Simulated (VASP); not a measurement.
Si5N:

```
Si N
1.0
     0.00000    3.45000    3.45000
     3.45000    0.00000    3.45000
     3.45000    3.45000    0.00000
Si N
5 1
Direct
  0.62500 0.62500 0.12500
  0.12500 0.62500 0.62500
  0.62500 0.12500 0.62500
  0.62500 0.62500 0.62500
  0.25000 0.25000 0.25000
  0.00000 0.00000 0.00000
```

```yaml
Program: VASP 6.6.1
Task: relaxation of cell and atoms
Functional: PBE
Potentials_or_basis: VASP PAW PBE potentials, release 64 (Si, N)
Cutoff: 600 eV
k_mesh: 4 × 4 × 4
Occupations: gaussian, width 0.2 eV
Spin: no spin polarisation
```

At the start: pressure 3.8 GPa; volume 13.69 Å³/atom.

Q: How do energy, volume and symmetry change on relaxing?

A: Over 3 steps the energy falls by 6.6 meV/atom and the volume is 14.18 Å³/atom (+3.6 %); space group F-43m (No. 216, to 0.1 Å) before and after.

The path:
```csv
step,energy change (eV),largest force (eV/Å),pressure (GPa),volume (Å³)
1,0.0000,0.2934,3.78,82.13
2,-0.0361,0.1749,-0.82,86.03
3,-0.0397,0.0768,0.18,85.08
```

Final structure:
```
Si N
1.0
     0.00000    3.49090    3.49090
     3.49090    0.00000    3.49090
     3.49090    3.49090    0.00000
Si N
5 1
Direct
  0.62591 0.62591 0.12228
  0.12228 0.62591 0.62591
  0.62591 0.12228 0.62591
  0.62591 0.62591 0.62591
  0.25000 0.25000 0.25000
  0.00000 0.00000 0.00000
```

Caveat: the k points lie up to 0.39 Å⁻¹ apart in the final cell, too coarse for converged energies and pressures of a metal; an odd number of electrons without spin polarisation forces a metal; a magnetic or distorted state may lie lower.

The PBE cell relaxation behind this (6 atoms in its input) took 50 s (wall time) on one MPI rank of Intel Xeon 8481C. Command: `mpirun -np 1 vasp_std > vasp.out`. The host was shared with other jobs, which can slow a run.
